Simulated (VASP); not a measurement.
Set up this calculation in VASP 6.6.1, as the native input.

| Property | Result |
| --- | --- |
| Task | single point |
| Functional | PBE |
| Potentials or basis | VASP PAW PBE potentials, release 64 (Y_sv, C, F) |
| Cutoff | 520 eV |
| k mesh | 9 × 9 × 4 |
| Occupations | gaussian, width 0.02 eV |
| Spin | no spin polarisation |
| Dipole correction | no |
| Further INCAR settings | ALGO = Normal; EDIFF = 1e-06; NBANDS = 28 |

The structure of Y2CF2 lies in POSCAR:

```
Y2CF2
1.0
    3.6592257262      0.0000000000      0.0000000000
   -1.8296128631      3.1689824371      0.0000000000
    0.0000000000      0.0000000000      6.4746274084
Y C F
2 1 2
Direct
    0.3333333333      0.6666666667      0.2096756881
    0.6666666667      0.3333333333      0.7903243119
    0.0000000000      0.0000000000      0.0000000000
    0.3333333333      0.6666666667      0.6182228897
    0.6666666667      0.3333333333      0.3817771103
```

One way to write it, as run:

INCAR

```
SYSTEM = Y2CF2
ALGO = Normal
EDIFF = 1E-6
ENCUT = 520
GGA = PE
ISIF = 2
ISMEAR = 0
LASPH = .TRUE.
LCHARG = .FALSE.
LREAL = .FALSE.
LWAVE = .FALSE.
NBANDS = 28
NELM = 60
PREC = Accurate
SIGMA = 0.02
```

KPOINTS

```
k-points
0
G
  9 9 4
  0 0 0
```

Potentials or basis: VASP PAW PBE potentials, release 64 (Y_sv, C, F).

The run is started by

```bash
$ cat potpaw_PBE.64/Y_sv/POTCAR potpaw_PBE.64/C/POTCAR potpaw_PBE.64/F/POTCAR > POTCAR
$ mpirun -np 1 vasp_std > vasp.out
```

Results of the run:

```
Pressure               : -0.1 GPa
Largest force          : 0.009 eV/Å
Band gap on the k mesh : 1.18 eV (least direct gap 1.33 eV)
```

Wall time 86 s on 1 thread of Intel(R) Xeon(R) Processor (Emerald Rapids) (shared host), peak memory 0.25 GiB.
